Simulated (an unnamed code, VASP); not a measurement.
## One calculation of KCl, two programs

```xyz
2
Lattice="0.0000 3.0391 3.0391 3.0391 0.0000 3.0391 3.0391 3.0391 0.0000" Properties=species:S:1:pos:R:3 pbc="T T T"
K     0.0000    0.0000    0.0000
Cl    3.0391    3.0391    3.0391
```

Alike in both runs: functional LDA; k mesh 6 × 6 × 6; occupations gaussian, width 0.02 eV; no spin polarisation.

The unnamed code relaxed the structure, and its values are those at the end. VASP's run is a single point on that final structure, the one shown.

|  | VASP | unnamed code |
| --- | --- | --- |
| version | VASP 6.6.1 | unnamed code |
| potentials or method | VASP PAW LDA potentials, release 64 (K_sv, Cl) | scalar-relativistic, plane waves, PAW |
| plane-wave cutoff (eV) | 500 | 420 |
| valence electrons in the cell | 16 | 16 |

```csv
,VASP,unnamed code,unnamed code less VASP
gap on the k mesh at the Fermi level (eV),5.11,5.11,-0.002
least direct gap on the mesh (eV),5.11,5.11,-0.002
pressure (GPa),0.1,0.0,-0.08
```

The unnamed code warns that its potentials were made for another functional, while VASP's fit it. LDA's correlation is that of Perdew and Zunger in VASP and of Perdew and Wang (1992) in the unnamed code.

How long it took:

- unnamed code: 3.3 s of wall time on 2 threads of an Intel Xeon Platinum 8488C (Sapphire Rapids), started by `dft run input.yaml --threads 2 --pin off --max-ram 5120MiB --backend cpu --events-out ev --progress --plain --runs-dir out`.

Each run was timed once on a host shared with other jobs, which can slow it. The unnamed code's time covers its whole relaxation, of 5 steps. The unnamed code was a development build. These times show the scale of the cost.
